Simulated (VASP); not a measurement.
Here is a VASP 6.6.1 calculation.

The input INCAR:

```
PREC = Accurate
ENCUT = 520
EDIFF = 1E-7
ISMEAR = 0
SIGMA = 0.1
LREAL = False
LASPH = True
NELM = 150
ALGO = Normal
ISIF = 2
LWAVE = False
LCHARG = False
ISPIN = 2
MAGMOM = 0 1 0 0 0 0 0 0 0 0
LORBIT = 11
LMAXMIX = 4
GGA = PE
NBANDS = 42
```

KPOINTS

```
Automatic mesh
0
Gamma
  4 4 4
```

The input POSCAR:

```
YOsC4N4
1.0
    6.0922000400      0.0000000000      0.0000000000
    0.0000000000      6.0922000400      0.0000000000
    0.0000000000      0.0000000000      6.0922000400
Y Os C N
1 1 4 4
Direct
    0.5000000000      0.5000000000      0.5000000000
    0.0000000000      0.0000000000      0.0000000000
    0.1796815800      0.1796815800      0.1796815800
    0.1796815800      0.8203184200      0.8203184200
    0.8203184200      0.1796815800      0.8203184200
    0.8203184200      0.8203184200      0.1796815800
    0.2905610300      0.2905610300      0.2905610300
    0.2905610300      0.7094389700      0.7094389700
    0.7094389700      0.2905610300      0.7094389700
    0.7094389700      0.7094389700      0.2905610300
```

Potentials or basis: VASP PAW PBE potentials, release 64 (Y_sv, Os, C, N).

Launch:

```sh
$ cat potpaw_PBE.64/Y_sv/POTCAR potpaw_PBE.64/Os/POTCAR potpaw_PBE.64/C/POTCAR potpaw_PBE.64/N/POTCAR > POTCAR
$ mpirun -np 1 vasp_std > vasp.out
```

(1) Estimate the band gap on the k mesh.

(2) Estimate the site moments.

(3) Estimate the pressure.

(4) Estimate the largest force.

Results:

(1) 0.28 eV (least direct gap 0.32 eV).

(2) Y +0.10; Os +1.14; C +0.03; N +0.14 μB.

(3) 6.4 GPa.

(4) 2.586 eV/Å.

Caveat: the cell stands under pressure; spin-orbit coupling is left out, which moves the levels of the heavy elements; forces of over 1 eV/Å act on the atoms, so gaps and moduli don't describe the material at rest.

Run time: the PBE single point behind this (10 atoms in its input) took 5.5 min on one MPI rank of Intel Xeon 8481C. The host was shared with other jobs, which can slow a run.
